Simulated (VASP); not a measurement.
Crystal: WS3.

```
W S
1.0
     4.43456    0.00000    0.00000
     0.00000    4.43456    0.00000
     0.00000    0.00000    4.43456
W S
1 3
Cartesian
  0.0000 0.0000 0.0000
  0.0000 2.2173 2.2173
  2.2173 2.2173 0.0000
  2.2173 0.0000 2.2173
```

The cell was built from a structure type or drawn by symmetry, and may not be a known phase.

| Property | Result |
| --- | --- |
| Program | VASP 6.6.1 |
| Task | relaxation of cell and atoms |
| Functional | PBE |
| Potentials or basis | VASP PAW PBE potentials, release 64 (W_sv, S) |
| Cutoff | 500 eV |
| k mesh | 3 × 3 × 3 |
| Occupations | gaussian, width 0.15 eV |
| Spin | no spin polarisation |

At the start: pressure -20.7 GPa; volume 21.80 Å³/atom.

How do energy, volume and symmetry change on relaxing?

Over 3 steps the energy falls by 607.1 meV/atom and the volume is 15.10 Å³/atom (-30.7 %); space group Pm-3m (No. 221, to 0.1 Å) before and after.

Step by step:
| step | energy change (eV) | largest force (eV/Å) | pressure (GPa) | volume (Å³) |
| --- | --- | --- | --- | --- |
| 1 | 0.0000 | 0.0000 | -20.65 | 87.21 |
| 2 | -2.3044 | 0.0000 | 10.48 | 56.33 |
| 3 | -2.4284 | 0.0000 | -0.07 | 60.40 |

Final structure:
```
CELL_PARAMETERS angstrom
3.92356 0.00000 0.00000
0.00000 3.92356 0.00000
0.00000 0.00000 3.92356
ATOMIC_POSITIONS crystal
W 0.00000 0.00000 0.00000
S 0.00000 0.50000 0.50000
S 0.50000 0.50000 0.00000
S 0.50000 0.00000 0.50000
```

Caveat: the k points lie up to 0.53 Å⁻¹ apart in the final cell, too coarse for converged energies and pressures of a metal; the volume moved by over 15 % at a fixed basis, so the end points are rough.

Timing: the PBE cell relaxation behind this (4 atoms in its input) needed 37 s of wall time on one MPI rank of Intel Xeon 8259CL. Command: `mpirun -np 1 vasp_std > vasp.out`. The host was shared with other jobs.
